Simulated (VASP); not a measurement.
# Si5P3 (P6/mmm) in VASP: single point with PBE

Aim: the single point of Si5P3 with PBE.

Program: VASP 6.6.1. These are calculated values, not measurements. Logs are shortened: lines on timing, memory, paths and dates and some standing lists are left out, and cuts for length are marked.

## 1. The cell of the first run

Symmetry: P6/mmm, No. 191, hexagonal system. The conventional cell has a = 5.315 Å, b = 5.315 Å, c = 4.888 Å, α = 90.00°, β = 90.00°, γ = 120.00°. Within 3.2 Å of Si (site symmetry mmm) lie 2 P at 2.44 Å and 6 Si at 2.66 Å. Within 3.2 Å of Si (site symmetry 6/mmm) lie 8 Si at 2.44 to 2.66 Å. Within 3.2 Å of Si (site symmetry 6/mmm) lie 2 Si at 2.44 Å and 6 P at 2.66 Å. Within 3.2 Å of P (site symmetry mmm) lie 4 Si at 2.44 to 2.66 Å and 4 P at 2.66 Å.

The cell was generated, and may not be a known phase.

## 2. Single point, PBE

Contents of INCAR:

```
PREC = Accurate
ENCUT = 500
EDIFF = 1E-6
ISMEAR = 0
SIGMA = 0.2
LREAL = False
LASPH = True
NELM = 120
ALGO = Normal
ISIF = 2
LWAVE = False
LCHARG = False
GGA = PE
NBANDS = 28
GGA_COMPAT = False
```

Contents of KPOINTS:

```
Automatic mesh
0
Gamma
  4 4 3
```

Contents of POSCAR:

```
Si5P3
1.0
    5.3153978567      0.0000000030      0.0000000000
   -2.6576989310      4.6032695737      0.0000000000
    0.0000000000      0.0000000000      4.8876317134
Si P
5 3
Direct
    0.5000000000      0.0000000000      0.5000000000
    0.0000000000      0.5000000000      0.5000000000
    0.5000000000      0.5000000000      0.5000000000
    0.0000000000      0.0000000000      0.5000000000
    0.0000000000      0.0000000000      0.0000000000
    0.5000000000      0.0000000000      0.0000000000
    0.0000000000      0.5000000000      0.0000000000
    0.5000000000      0.5000000000      0.0000000000
```

Potentials or basis: VASP PAW PBE potentials, release 64 (Si, P).

Launch:

```bash
cat potpaw_PBE.64/Si/POTCAR potpaw_PBE.64/P/POTCAR > POTCAR
mpirun -np 1 vasp_std > vasp.out
```

OUTCAR:

```text
PREC = Accurate
   ENCUT = 500
   EDIFF = 1E-6
   ISMEAR = 0
   LREAL = False
   LASPH = True
   NELM = 120
   ISIF = 2
   GGA = PE

 ion  position               nearest neighbor table
   1  0.500  0.000  0.500-   6 2.44   6 2.44   4 2.66   4 2.66   2 2.66   2 2.66   3 2.66   3 2.66

   2  0.000  0.500  0.500-   7 2.44   7 2.44   3 2.66   3 2.66   1 2.66   1 2.66   4 2.66   4 2.66

   3  0.500  0.500  0.500-   8 2.44   8 2.44   2 2.66   2 2.66   4 2.66   4 2.66   1 2.66   1 2.66
[... 7 lines left out ...]
   7  0.000  0.500  0.000-   2 2.44   2 2.44   8 2.66   8 2.66   6 2.66   6 2.66   5 2.66   5 2.66

   8  0.500  0.500  0.000-   3 2.44   3 2.44   7 2.66   7 2.66   5 2.66   5 2.66   6 2.66   6 2.66

  LATTYP: Found a hexagonal cell.
 ALAT       =     5.3153978567
 C/A-ratio  =     0.9195232126

  Lattice vectors:

 A1 = (   5.3153978567,   0.0000000030,   0.0000000000)
 A2 = (  -2.6576989310,   4.6032695737,   0.0000000000)
 A3 = (   0.0000000000,   0.0000000000,   4.8876317134)

Analysis of symmetry for initial positions (statically):
=====================================================================
 Subroutine PRICEL returns:
 Original cell was already a primitive cell.

 Routine SETGRP: Setting up the symmetry group for a
 hexagonal supercell.

 Subroutine GETGRP returns: Found 24 space group operations
 (whereof 24 operations were pure point group operations)
 out of a pool of 24 trial point group operations.

The static configuration has the point symmetry D_6h.

Analysis of symmetry for dynamics (positions and initial velocities):
=====================================================================
 Subroutine PRICEL returns:
 Original cell was already a primitive cell.

 Routine SETGRP: Setting up the symmetry group for a
 hexagonal supercell.

 Subroutine GETGRP returns: Found 24 space group operations
 (whereof 24 operations were pure point group operations)
 out of a pool of 24 trial point group operations.

The dynamic configuration has the point symmetry D_6h.

 Subroutine INISYM returns: Found 24 space group operations
 (whereof 24 operations are pure point group operations),
[... 90 lines left out ...]
   NELM   =    120;   NELMIN=  2; NELMDL= -5     # of ELM steps
   EDIFF  = 0.1E-05   stopping-criterion for ELM
   LREAL  =      F    real-space projection
   EDIFFG = 0.1E-04   stopping-criterion for IOM
   NSW    =      0    number of steps for IOM
   IBRION =     -1    ionic relax: 0-MD 1-quasi-New 2-CG
   NFREE  =      0    steps in history (QN), initial steepest desc. (CG)
   ISIF   =      2    stress and relaxation
   ISYM   =      2    0-nonsym 1-usesym 2-fastsym
   POTIM  = 0.5000    time-step for ionic-motion
   TEBEG  =    0.0;   TEEND  =   0.0 temperature during run
   PSTRESS=    0.0 pullay stress
   NELECT =      35.0000    total number of electrons
   NUPDOWN=      -1.0000    fix difference up-down
   EMIN   =  10.00;   EMAX   =-10.00  energy-range for DOS
   EFERMI =   0.00;   METHOD = LEGACY
   ISMEAR =     0;   SIGMA  =   0.20  broadening in eV -4-tet -1-fermi 0-gaus
   EFERMI_NEDOS =   21; number of points for ismear=-14 and -15
   IALGO  =     38    algorithm
   IMIX   =      4    mixing-type and parameters
     AMIX     =   0.40;   BMIX     =  1.00
     AMIX_MAG =   1.60;   BMIX_MAG =  1.00
  volume/ion in A,a.u.               =      14.95       100.88
  Fermi-wavevector in a.u.,A,eV,Ry     =   1.086919  2.053980 16.073835  1.181394
  Thomas-Fermi vector in A             =   2.223067
   LORBIT       =      0    0 simple, 1 ext, 2 COOP (PROOUT), +10 PAW based schemes
   GGA     = PE    functional components
   LHFCALC =     F    Hartree Fock is set to
   AEXX    =    0.0000 exact exchange contribution
   IVDW    =     0    specifies the selected vdW correction
   LEPSILON=     F    determine dielectric tensor
   LRPA    =     F    only Hartree local field effects (RPA)
 non-spin polarized calculation
 Gauss-broadening in eV      SIGMA  =   0.20
  energy-cutoff  :      500.00
  volume of cell :      119.59
 maximum number of plane-waves:      3048
 NGX is ok and might be reduce to    40

 number of electron      35.0000001 magnetization

 Free energy of the ion-electron system (eV)
  ---------------------------------------------------
  ext. energy  EPLUGINS =         0.00000000
  ---------------------------------------------------
  free energy    TOTEN  =       -40.78087389 eV

  energy without entropy =      -40.69840795  energy(sigma->0) =      -40.73964092

 E-fermi :   9.7892     XC(G=0): -11.0875

 val. band max:        9.7596273954   @ k =   0.2500   0.0000   0.0000
 cond. band min:       9.8186291373   @ k =   0.2500   0.0000   0.3333
 fundamental gap:      0.0590017419
 Fermi energy:         9.7891946876

 k-point     1 :       0.0000    0.0000    0.0000
  band No.  band energies     occupation
      1      -5.6753      2.00000
      2      -0.5692      2.00000
      3      -0.5007      2.00000
      4      -0.5007      2.00000
      5       1.4541      2.00000
      6       1.7739      2.00000
[... 237 lines left out ...]
     27      13.5532      0.00000
     28      14.2513      0.00000

------------------------ aborting loop because EDIFF is reached ----------------------------------------

  FORCE on cell =-STRESS in cart. coord.  units (eV):
  Direction    XX          YY          ZZ          XY          YZ          ZX
  --------------------------------------------------------------------------------------
  -------------------------------------------------------------------------------------
  Total       -0.6443110     -0.6443110     -0.3221865      0.0000000     -0.0000000     -0.0000000
  in kB       -8.6318809     -8.6318809     -4.3163555      0.0000000     -0.0000000     -0.0000000
  external PRESSURE =      -7.1933724 kB  Pullay stress =       0.0000000 kB

 VOLUME and BASIS-vectors are now :
 -----------------------------------------------------------------------------
  energy-cutoff  :      500.00
  volume of cell :      119.59
      direct lattice vectors                 reciprocal lattice vectors
     5.315397857  0.000000003  0.000000000     0.188132672  0.108618449  0.000000000
    -2.657698931  4.603269574  0.000000000    -0.000000000  0.217236897  0.000000000
     0.000000000  0.000000000  4.887631713     0.000000000  0.000000000  0.204598067

 POSITION                                       TOTAL-FORCE (eV/Angst)
 -----------------------------------------------------------------------------------
      2.65770      0.00000      2.44382         0.000000      0.000000      0.000000
     -1.32885      2.30163      2.44382         0.000000      0.000000      0.000000
      1.32885      2.30163      2.44382        -0.000000      0.000000      0.000000
      0.00000      0.00000      2.44382         0.000000      0.000000      0.000000
      0.00000      0.00000      0.00000         0.000000      0.000000      0.000000
      2.65770      0.00000      0.00000         0.000000      0.000000      0.000000
     -1.32885      2.30163      0.00000         0.000000      0.000000      0.000000
      1.32885      2.30163      0.00000         0.000000      0.000000      0.000000
 -----------------------------------------------------------------------------------
    total drift:                               -0.000000      0.000000      0.000000

  FREE ENERGIE OF THE ION-ELECTRON SYSTEM (eV)
  ---------------------------------------------------
  free  energy   TOTEN  =       -40.7808738950 eV

  energy  without entropy=      -40.6984079518  energy(sigma->0) =      -40.73964092
```

stdout:

```text
POSCAR found type information on POSCAR SiP
 POSCAR found :  2 types and       8 ions
 scaLAPACK will be used
 LDA part: xc-table for (Slater+PW92), standard interpolation
 POSCAR, INCAR and KPOINTS ok, starting setup
 FFT: planning ... GRIDC
 FFT: planning ... GRID_SOFT
 FFT: planning ... GRID
 WAVECAR not read
 entering main loop
```

It took 23 s on 1 thread of Intel Xeon 8481C, shared host; peak memory 0.22 GiB.

Results:

```yaml
Free_energy: -40.7809 eV
Pressure: -0.7 GPa
Band_gap_on_the_k_mesh: zero (an odd number of electrons rules out a gap without spin polarisation)
```

Stress tensor (GPa, compression positive):
```
-0.86  0.00  0.00
 0.00 -0.86  0.00
 0.00  0.00 -0.43
```

Caveat: the k points lie up to 0.43 Å⁻¹ apart, too coarse for converged energies and pressures of a metal; an odd number of electrons without spin polarisation forces a metal; a magnetic or distorted state may lie lower.

The gap in the log of VASP goes by the Fermi energy; the results here count the filled bands.